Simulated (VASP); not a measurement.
# LiSi16 (a cell with a defect) in VASP: a series of runs

LiSi16 (a cell with a defect) is run at these levels: PBE; tasks: single point.

All numbers are computed with VASP 6.6.1; they aren't measurements. Logs are shortened: lines on timing, memory, paths and dates and some standing lists are left out, and cuts for length are marked.

**1. The cell of the first run**

The cell holds a defect, 17 atoms: a = 7.679 Å, b = 7.679 Å, c = 7.679 Å, α = 60.00°, β = 60.00°, γ = 60.00°.

**2. Single point, PBE, collinear spin, zero start**

The input, INCAR:

```
PREC     = Accurate       # precision mode
ENCUT    = 520            # plane-wave cutoff, eV
EDIFF    = 1E-6           # SCF threshold, eV
ISMEAR   = -1             # smearing method
SIGMA    = 0.05           # smearing width, eV
LREAL    = Auto         
LASPH    = T              # aspherical terms in the spheres
NELM     = 150            # most SCF steps
ALGO     = Normal         # electronic algorithm
ISIF     = 2              # what is computed and relaxed
LWAVE    = F              # write WAVECAR
LCHARG   = F              # write CHGCAR
ISPIN    = 2              # spin polarisation
MAGMOM   = 0 0 0 0 0 0 0 0 0 0 0 0 0 0 0 0 0 # initial moments
LORBIT   = 11             # projections on sites
GGA      = PE             # functional
NBANDS   = 52             # bands
```

The input, KPOINTS:

```
regular mesh
0
Gamma
  2 2 2
```

The input, POSCAR:

```
LiSi16
1.0
    0.0000000000      5.4300000000      5.4300000000
    5.4300000000      0.0000000000      5.4300000000
    5.4300000000      5.4300000000      0.0000000000
Si Li
16 1
Direct
    0.0237937385     -0.0309392265      0.0080110497
    0.1294843462      0.1049723757      0.1323572744
   -0.0091896869     -0.0086556169      0.4966114180
    0.1134806630      0.1310128913      0.6254511971
   -0.0020626151      0.4802578269      0.0297053407
    0.1398342541      0.5929650092      0.1611786372
   -0.0326703499      0.5102394107      0.5249539595
    0.1271362799      0.6098434622      0.6364180479
    0.5095488029      0.0047053407      0.0048158379
    0.6678545120      0.1277992634      0.1041344383
    0.4963351750      0.0322651934      0.4669797422
    0.5935267035      0.1649815838      0.6199539595
    0.5211233886      0.4811049724     -0.0115285451
    0.6251381215      0.6204788214      0.1187292818
    0.4828268877      0.5355893186      0.4813351750
    0.6085727440      0.6531952118      0.5963812155
    0.4101657459      0.8418047882      0.8624125230
```

Potentials or basis: VASP PAW PBE potentials, release 64 (Si, Li_sv).

Launch:

```
> cat potpaw_PBE.64/Si/POTCAR potpaw_PBE.64/Li_sv/POTCAR > POTCAR
> mpirun -np 1 vasp_std > vasp.out
```

OUTCAR:

```text
PREC = Accurate
   ENCUT = 520
   EDIFF = 1E-6
   ISMEAR = -1
   LREAL = Auto
   LASPH = T
   NELM = 150
   ISIF = 2
   ISPIN = 2
   LORBIT = 11
   GGA = PE

 ion  position               nearest neighbor table
   1  0.024  0.969  0.008-  10 2.25   2 2.30   6 2.37   4 2.41  17 2.43
   2  0.129  0.105  0.132-   3 2.29   1 2.30   5 2.36   9 2.39
   3  0.991  0.991  0.497-   2 2.29   8 2.40   4 2.45  12 2.51
   4  0.113  0.131  0.625-   7 2.38  11 2.41   1 2.41   3 2.45
   5  0.998  0.480  0.030-  14 2.35   2 2.36   6 2.42   8 2.47
   6  0.140  0.593  0.161-   7 2.31   1 2.37  13 2.41   5 2.42  17 2.84
   7  0.967  0.510  0.525-  16 2.27   6 2.31   8 2.34   4 2.38
   8  0.127  0.610  0.636-  15 2.25   7 2.34   3 2.40   5 2.47
   9  0.510  0.005  0.005-   2 2.39  10 2.40  14 2.42  12 2.43  17 2.55
  10  0.668  0.128  0.104-  13 2.23   1 2.25  11 2.30   9 2.40
  11  0.496  0.032  0.467-  10 2.30  16 2.38  12 2.41   4 2.41  17 2.51
  12  0.594  0.165  0.620-  15 2.33  11 2.41   9 2.43   3 2.51  17 2.80
  13  0.521  0.481  0.988-  10 2.23  17 2.26  14 2.35   6 2.41  16 2.48
  14  0.625  0.620  0.119-  15 2.29  13 2.35   5 2.35   9 2.42  17 2.57
  15  0.483  0.536  0.481-  16 2.25   8 2.25  14 2.29  12 2.33
  16  0.609  0.653  0.596-  15 2.25   7 2.27  11 2.38  13 2.48  17 2.50
  17  0.410  0.842  0.862-  13 2.26   1 2.43  16 2.50  11 2.51   9 2.55  14 2.57  12 2.80   6 2.84

  LATTYP: Found a face centered cubic cell.
 ALAT       =    10.8600000000

  Lattice vectors:

 A1 = (   0.0000000000,   5.4300000000,   5.4300000000)
 A2 = (   5.4300000000,   0.0000000000,   5.4300000000)
 A3 = (   5.4300000000,   5.4300000000,   0.0000000000)

Analysis of symmetry for initial positions (statically):
=====================================================================
 Subroutine PRICEL returns:
 Original cell was already a primitive cell.

 Routine SETGRP: Setting up the symmetry group for a
 face centered cubic supercell.

 Subroutine GETGRP returns: Found  1 space group operations
 (whereof  1 operations were pure point group operations)
 out of a pool of 48 trial point group operations.

The static configuration has the point symmetry C_1 .

Analysis of symmetry for dynamics (positions and initial velocities):
=====================================================================
 Subroutine PRICEL returns:
 Original cell was already a primitive cell.

 Routine SETGRP: Setting up the symmetry group for a
 face centered cubic supercell.

 Subroutine GETGRP returns: Found  1 space group operations
 (whereof  1 operations were pure point group operations)
 out of a pool of 48 trial point group operations.
[... 172 lines left out ...]
  ext. energy  EPLUGINS =         0.00000000
  ---------------------------------------------------
  free energy    TOTEN  =       -85.72145074 eV

  energy without entropy =      -85.69563438  energy(sigma->0) =      -85.70854256

 E-fermi :   6.6997     XC(G=0):  -9.5466

 val. band max:        6.6625212947   @ k =   0.0000   0.0000   0.0000
 cond. band min:       6.7522435839   @ k =   0.0000   0.0000   0.0000
 fundamental gap:      0.0897222892
 Fermi energy:         6.6997239612

 spin component 1

 k-point     1 :       0.0000    0.0000    0.0000
  band No.  band energies     occupation
      1     -40.4062      1.00000
      2      -6.0223      1.00000
      3      -3.9656      1.00000
      4      -3.6823      1.00000
      5      -3.6320      1.00000
      6      -3.4943      1.00000
[... 373 lines left out ...]
     44      10.2008      0.00000
     45      10.3007      0.00000
 Fermi energy:         6.6997239612

 spin component 2

 k-point     1 :       0.0000    0.0000    0.0000
  band No.  band energies     occupation
      1     -40.4062      1.00000
      2      -6.0223      1.00000
      3      -3.9656      1.00000
      4      -3.6823      1.00000
      5      -3.6320      1.00000
      6      -3.4943      1.00000
[... 373 lines left out ...]
     44      10.2008      0.00000
     45      10.3007      0.00000
 [bands above 45 left out]

------------------------ aborting loop because EDIFF is reached ----------------------------------------

  FORCE on cell =-STRESS in cart. coord.  units (eV):
  Direction    XX          YY          ZZ          XY          YZ          ZX
  --------------------------------------------------------------------------------------
  -------------------------------------------------------------------------------------
  Total        7.4616491      6.5737965      7.2060430     -1.2534052      0.3115942     -0.1690115
  in kB       37.3349797     32.8925359     36.0560332     -6.2715167      1.5590876     -0.8456629
  external PRESSURE =      35.4278496 kB  Pullay stress =       0.0000000 kB

 VOLUME and BASIS-vectors are now :
 -----------------------------------------------------------------------------
  energy-cutoff  :      520.00
  volume of cell :      320.21
      direct lattice vectors                 reciprocal lattice vectors
     0.000000000  5.430000000  5.430000000    -0.092081031  0.092081031  0.092081031
     5.430000000  0.000000000  5.430000000     0.092081031 -0.092081031  0.092081031
     5.430000000  5.430000000  0.000000000     0.092081031  0.092081031 -0.092081031

 POSITION                                       TOTAL-FORCE (eV/Angst)
 -----------------------------------------------------------------------------------
      5.30550      0.17270      5.39120        -0.456842     -0.345369      0.279343
      1.28870      1.42180      1.27310         0.250844      0.303952      0.880241
      8.07960      8.07670     10.76310         1.257468      0.481219     -0.533745
      4.10760      4.01240      1.32760        -0.636562     -0.327484     -0.334409
      2.76910      5.58010      8.02660        -0.590674     -0.234449      0.749063
      4.09500      1.63450      3.97910        -0.766073     -0.833518     -0.045562
[... 9 lines left out ...]
      6.78520      6.54290      6.85140         0.864352      0.590231      0.073590
      9.25390      6.91010      6.79820         0.613380     -0.430541      0.651939
 -----------------------------------------------------------------------------------
    total drift:                                0.009797      0.000711     -0.005009

  FREE ENERGIE OF THE ION-ELECTRON SYSTEM (eV)
  ---------------------------------------------------
  free  energy   TOTEN  =       -85.7214507442 eV

  energy  without entropy=      -85.6956343774  energy(sigma->0) =      -85.70854256

 total charge

# of ion       s       p       d       tot
------------------------------------------
    1        0.741   0.990   0.000   1.731
    2        0.738   0.966   0.000   1.704
    3        0.744   0.913   0.000   1.657
    4        0.746   0.900   0.000   1.646
    5        0.746   0.914   0.000   1.660
    6        0.747   0.927   0.000   1.674
[... 9 lines left out ...]
   16        0.746   0.969   0.000   1.715
   17        2.032   0.090   0.000   2.122
--------------------------------------------------
tot         13.945  15.253   0.000  29.198

 magnetization (x)

# of ion       s       p       d       tot
------------------------------------------
    1       -0.000  -0.000   0.000  -0.000
    2       -0.000  -0.000   0.000  -0.000
    3        0.000   0.000   0.000   0.000
    4        0.000   0.000   0.000   0.000
    5       -0.000   0.000   0.000  -0.000
    6        0.000   0.000   0.000   0.000
[... 9 lines left out ...]
   16        0.000   0.000   0.000   0.000
   17       -0.000   0.000   0.000   0.000
--------------------------------------------------
tot         -0.000   0.000   0.000   0.000
```

OSZICAR:

```text
N       E                     dE             d eps       ncg     rms          rms(c)
DAV:   1     0.180114878164E+03    0.18011E+03   -0.25213E+04  1664   0.108E+03
DAV:   2    -0.681098789047E+02   -0.24822E+03   -0.23179E+03  2028   0.180E+02
DAV:   3    -0.864102541046E+02   -0.18300E+02   -0.17983E+02  2392   0.421E+01
DAV:   4    -0.875084624180E+02   -0.10982E+01   -0.10845E+01  2672   0.908E+00
DAV:   5    -0.875494481479E+02   -0.40986E-01   -0.40970E-01  2308   0.152E+00    0.141E+01
DAV:   6    -0.861955579576E+02    0.13539E+01   -0.10371E+00  1976   0.317E+00    0.861E+00
DAV:   7    -0.857116714886E+02    0.48389E+00   -0.13969E+00  2056   0.333E+00    0.117E+00
DAV:   8    -0.857178991414E+02   -0.62277E-02   -0.12520E-01  1976   0.122E+00    0.524E-01
DAV:   9    -0.857203508248E+02   -0.24517E-02   -0.11385E-02  2080   0.356E-01    0.229E-01
DAV:  10    -0.857210609420E+02   -0.71012E-03   -0.11999E-03  1984   0.112E-01    0.120E-01
DAV:  11    -0.857213809997E+02   -0.32006E-03   -0.27673E-04  2040   0.613E-02    0.567E-02
DAV:  12    -0.857214408373E+02   -0.59838E-04   -0.51765E-05  1976   0.277E-02    0.206E-02
DAV:  13    -0.857214488381E+02   -0.80008E-05   -0.88052E-06  2152   0.105E-02    0.699E-03
DAV:  14    -0.857214504114E+02   -0.15733E-05   -0.23175E-06  1704   0.541E-03    0.254E-03
DAV:  15    -0.857214507442E+02   -0.33278E-06   -0.24020E-07  1184   0.196E-03
   1 F= -.85721451E+02 E0= -.85708543E+02  d E =-.258164E-01  mag=    -0.0000
```

stdout:

```text
POSCAR found type information on POSCAR SiLi
 POSCAR found :  2 types and      17 ions
 scaLAPACK will be used
 LDA part: xc-table for (Slater+PW92), standard interpolation
 POSCAR, INCAR and KPOINTS ok, starting setup
 FFT: planning ... GRIDC
 FFT: planning ... GRID_SOFT
 FFT: planning ... GRID
 WAVECAR not read
 entering main loop
```

Wall time 8 min (1 thread of Intel Xeon Platinum 8375C at 2.90GHz (Ice Lake), shared host); peak memory 0.7 GiB.

Results:

```
Free energy                                           : -85.7215 eV
Largest force                                         : 1.966 eV/Å
Net moment                                            : 0.00 μB per cell
Valence electrons inside the program's atomic spheres : Si 1.73, 1.70, 1.66, 1.65, 1.67, 1.71, 1.69, 1.72, 1.75 (each value once); Li 2.12
```

Forces in eV/Å, atoms in the order of the input:
```
Si  -0.457 -0.345  0.279
Si   0.251  0.304  0.880
Si   1.257  0.481 -0.534
Si  -0.637 -0.327 -0.334
Si  -0.591 -0.234  0.749
Si  -0.766 -0.834 -0.046
Si  -0.742  1.160  0.306
Si   1.731 -0.614 -0.702
Si  -0.088 -0.349  0.115
Si  -0.551 -0.361 -1.510
Si   0.813  0.186 -0.314
Si  -1.216  1.224  0.077
Si   0.249 -0.651  0.053
Si   0.047  0.096  0.875
Si  -0.780  0.104 -0.620
Si   0.864  0.590  0.074
Li   0.613 -0.431  0.652
```

Caveat: the k points lie up to 0.50 Å⁻¹ apart; the cutoff is under 1.25 times the usual one of these potentials, so pressure, stress and relaxed cells hold a basis-set (Pulay) error; no moment was typed at the start, so none could form.

**3. Single point, PBE, collinear spin, zero start**

The input, INCAR:

```
ALGO = Normal
EDIFF = 1E-7
ENCUT = 520
GGA = PE
ISIF = 2
ISMEAR = -1
ISPIN = 2
LASPH = True
LCHARG = False
LORBIT = 11
LREAL = Auto
LWAVE = False
MAGMOM = 0 0 0 0 0 0 0 0 0 0 0 0 0 0 0 0 0
NBANDS = 52
NELM = 150
PREC = Accurate
SIGMA = 0.05
```

The input, KPOINTS:

```
k-points
0
Gamma
  2 2 2
```

The input, POSCAR:

```
LiSi16
1.0
    0.0000000000      5.4300000000      5.4300000000
    5.4300000000      0.0000000000      5.4300000000
    5.4300000000      5.4300000000      0.0000000000
Si Li
16 1
Direct
   -0.0078913444     -0.0365469613      0.0150552486
    0.1387753223      0.0894751381      0.1615377532
   -0.0019152855      0.0058931860      0.5093554328
    0.1183609576      0.1129097606      0.6476058932
    0.0122467772      0.4678821363      0.0259300184
    0.1518416206      0.5954327808      0.1266666667
    0.0013904236      0.4865285451      0.5035819521
    0.0812799263      0.6341160221      0.6488489871
    0.5400184162      0.0017495396     -0.0303130755
    0.6400920810      0.1281952118      0.1150460405
    0.4856721915      0.0388950276      0.4688581952
    0.6070718232      0.1653959484      0.6058747698
    0.5197974217      0.5062799263     -0.0179189687
    0.6489502762      0.6304788214      0.0996316759
    0.4474309392      0.5240607735      0.5155156538
    0.6245303867      0.6428729282      0.5981952118
    0.3578637201      0.9072744015      0.8706077348
```

Potentials or basis: VASP PAW PBE potentials, release 64 (Si, Li_sv).

Launch:

```
> cat potpaw_PBE.64/Si/POTCAR potpaw_PBE.64/Li_sv/POTCAR > POTCAR
> mpirun -np 1 vasp_std > vasp.out
```

OUTCAR:

```text
EDIFF = 1E-7
   ENCUT = 520
   GGA = PE
   ISIF = 2
   ISMEAR = -1
   ISPIN = 2
   LASPH = True
   LORBIT = 11
   LREAL = Auto
   NELM = 150
   PREC = Accurate

 ion  position               nearest neighbor table
   1  0.992  0.963  0.015-  10 2.23   4 2.31   6 2.32  17 2.34   2 2.63
   2  0.139  0.089  0.162-   3 2.19   5 2.37   9 2.55  17 2.61   1 2.63
   3  0.998  0.006  0.509-   2 2.19   4 2.30   8 2.35  12 2.46
   4  0.118  0.113  0.648-   3 2.30   1 2.31  11 2.34   7 2.35  17 2.52
   5  0.012  0.468  0.026-  14 2.30   6 2.31   2 2.37   8 2.40
   6  0.152  0.595  0.127-   5 2.31  13 2.32   1 2.32   7 2.37  17 2.84
   7  0.001  0.487  0.504-   4 2.35   8 2.36   6 2.37  16 2.37
   8  0.081  0.634  0.649-  15 2.30   3 2.35   7 2.36   5 2.40
   9  0.540  0.002  0.970-  12 2.31  14 2.33  10 2.34  17 2.39   2 2.55
  10  0.640  0.128  0.115-   1 2.23  11 2.23   9 2.34  13 2.37
  11  0.486  0.039  0.469-  10 2.23   4 2.34  12 2.41  16 2.48  17 2.52
  12  0.607  0.165  0.606-  15 2.27   9 2.31  11 2.41   3 2.46  17 2.76
  13  0.520  0.506  0.982-   6 2.32  14 2.33  10 2.37  16 2.41  17 2.52
[... 1007 lines left out ...]
  external PRESSURE =      38.5567160 kB  Pullay stress =       0.0000000 kB

 VOLUME and BASIS-vectors are now :
 -----------------------------------------------------------------------------
  energy-cutoff  :      520.00
  volume of cell :      320.21
      direct lattice vectors                 reciprocal lattice vectors
     0.000000000  5.430000000  5.430000000    -0.092081031  0.092081031  0.092081031
     5.430000000  0.000000000  5.430000000     0.092081031 -0.092081031  0.092081031
     5.430000000  5.430000000  0.000000000     0.092081031  0.092081031 -0.092081031

 POSITION                                       TOTAL-FORCE (eV/Angst)
 -----------------------------------------------------------------------------------
      5.31330      5.46890     10.61870         0.803293      1.123902      0.746773
      1.36300      1.63070      1.23940        -2.040195     -1.498624      1.248319
      2.79780      8.18540      5.45160         1.157616      0.070610     -1.738562
      4.12960      4.15920      1.25580        -0.016779     -0.765416      0.462051
      2.68140      0.20730      2.60710        -0.711574     -0.390736      0.172356
      3.92100      1.51230      4.05770         0.426296      0.069107     -0.483301
[... 9 lines left out ...]
      6.73900      6.63940      6.88200         0.434610     -0.305659     -0.314642
      9.65390      6.67060      6.86970        -0.362370      0.292258      0.201017
 -----------------------------------------------------------------------------------
    total drift:                                0.000413      0.000097      0.002023

  FREE ENERGIE OF THE ION-ELECTRON SYSTEM (eV)
  ---------------------------------------------------
  free  energy   TOTEN  =       -85.3692032780 eV

  energy  without entropy=      -85.3381464407  energy(sigma->0) =      -85.35367486

 total charge

# of ion       s       p       d       tot
------------------------------------------
    1        0.754   0.965   0.000   1.719
    2        0.757   0.920   0.000   1.677
    3        0.749   0.967   0.000   1.715
    4        0.738   0.980   0.000   1.719
    5        0.743   0.951   0.000   1.694
    6        0.739   0.964   0.000   1.703
[... 9 lines left out ...]
   16        0.745   0.904   0.000   1.649
   17        2.030   0.088   0.000   2.118
--------------------------------------------------
tot         13.960  15.265   0.000  29.225

 magnetization (x)

# of ion       s       p       d       tot
------------------------------------------
    1       -0.000  -0.000   0.000  -0.000
    2       -0.000  -0.000   0.000  -0.000
    3       -0.000  -0.000   0.000  -0.000
    4        0.000  -0.000   0.000  -0.000
    5       -0.000  -0.000   0.000  -0.000
    6        0.000  -0.000   0.000   0.000
[... 9 lines left out ...]
   16        0.000  -0.000   0.000  -0.000
   17        0.000   0.000   0.000   0.000
--------------------------------------------------
tot          0.000  -0.000   0.000   0.000
```

Run time: 10 min. Hardware: 1 thread of Intel Xeon Platinum 8375C at 2.90GHz (Ice Lake), shared host; peak memory 0.71 GiB.

Results:

| Item | Value |
| --- | --- |
| Free energy | -85.3692 eV |
| Largest force | 2.823 eV/Å |
| Net moment | 0.00 μB per cell |
| Valence electrons inside the program's atomic spheres | Si 1.72, 1.68, 1.69, 1.70, 1.67, 1.65 (each value once); Li 2.12 |

Forces on the atoms (eV/Å):
```
Si   0.803  1.124  0.747
Si  -2.040 -1.499  1.248
Si   1.158  0.071 -1.739
Si  -0.017 -0.765  0.462
Si  -0.712 -0.391  0.172
Si   0.426  0.069 -0.483
Si   0.394 -0.270  0.089
Si  -0.058  0.428 -0.254
Si   1.265  0.145 -0.553
Si  -0.076 -1.505  0.208
Si   0.202  1.650 -0.774
Si  -1.187  0.528  0.024
Si  -0.916  0.077  0.157
Si   1.365  0.743 -1.282
Si  -0.680 -0.390  2.091
Si   0.435 -0.306 -0.315
Li  -0.362  0.292  0.201
```

Caveat: the k points lie up to 0.50 Å⁻¹ apart; the cutoff is under 1.25 times the usual one of these potentials, so pressure, stress and relaxed cells hold a basis-set (Pulay) error; no moment was typed at the start, so none could form.

(Part 1 of 2 ends here.)
